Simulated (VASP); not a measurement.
Here is a VASP 6.6.1 calculation.

File INCAR:

```
SYSTEM = BN
ALGO = Normal
EDIFF = 1E-6
ENCUT = 520
GGA = PE
GGA_COMPAT = .FALSE.
ISIF = 2
ISMEAR = 0
LASPH = .TRUE.
LCHARG = .FALSE.
LREAL = .FALSE.
LWAVE = .FALSE.
NBANDS = 11
NELM = 120
NELMDL = -8
PREC = Accurate
SIGMA = 0.01
```

File KPOINTS:

```
k-points
0
G
  12 12 1
  0 0 0
```

File POSCAR:

```
BN
1.0
    2.5040000000      0.0000000000      0.0000000000
   -1.2520000000      2.1685276111      0.0000000000
    0.0000000000      0.0000000000     20.0000000000
B N
1 1
Direct
    0.3333333333      0.6666666667      0.5000000000
    0.6666666667      0.3333333333      0.5000000000
```

Potentials or basis: VASP PAW PBE potentials, release 64 (B, N).

Run with:

```bash
$ cat potpaw_PBE.64/B/POTCAR potpaw_PBE.64/N/POTCAR > POTCAR
$ mpirun -np 1 vasp_std > vasp.out
```

Problem. Estimate the band gap on the k mesh.

Solution. 4.68 eV, indirect (least direct gap 4.69 eV).

Run time: the PBE single point behind this (2 atoms in its input) took 25 s on one MPI rank of AMD EPYC 9R45 (Zen 5). The host was shared with other jobs.
